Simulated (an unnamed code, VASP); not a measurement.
GeIrRu3: VASP beside the unnamed code

```
CELL_PARAMETERS angstrom
3.97662 0.00000 0.00000
0.00000 3.97662 0.00000
0.00000 0.00000 3.97662
ATOMIC_POSITIONS crystal
Ge 0.50000 0.50000 0.50000
Ru 0.00000 0.50000 0.50000
Ru 0.50000 0.00000 0.50000
Ru 0.50000 0.50000 0.00000
Ir 0.00000 0.00000 0.00000
```

Change from the starting cell: species swapped into the RbHgF3 type (Pm-3m, No. 221).

Alike in both runs: task relaxation of cell and atoms; functional PBE; k mesh 4 × 4 × 4; occupations gaussian, width 0.1 eV; no spin polarisation.

|  | VASP | unnamed code |
| --- | --- | --- |
| version | VASP 6.6.1 | unnamed code |
| potentials or method | VASP PAW PBE potentials, release 64 (Ge_d, Ru_pv, Ir), cutoff 600 eV | scalar-relativistic, plane waves, PAW |
| valence electrons in the cell | 65 | 79 |

```csv
,VASP,unnamed code,unnamed code less VASP
"gap on the k mesh at the Fermi level, each at its own relaxed structure (eV)",none,none,-
relaxed volume (Å³/atom),17.33,17.27,-0.066
relaxed length of the cell vector where the two differ most in proportion (Å),4.425,4.420,-0.0056
```

A gap of «none» marks a metal or a gap that the smearing closes. VASP's potentials hold 65 valence electrons a cell and the unnamed code's 79, so a difference there can come from the potentials and not from the codes.

The k mesh is coarse, so the values compare programs but aren't converged. Spin-orbit coupling is off throughout. Noted on VASP's run: the volume moved by over 15 %.

Time and hardware:

|  | VASP | unnamed code |
| --- | --- | --- |
| wall time | not given | 6.2 s |
| run on | 1 core | 1 thread |
| processor | Intel Xeon 8259CL | AMD EPYC 9R45 (Zen 5) |
| launch command | `mpirun -np 1 vasp_std > vasp.out` | `dft run input.yaml --threads 1 --pin off --max-ram 2560MiB --backend cpu --events-out ev --progress --plain --runs-dir out` |

Each time is that of a single run on a shared host, so it is rough. The unnamed code's time covers its whole relaxation, of 8 steps. The unnamed code was a development build. These times show the scale of the cost.
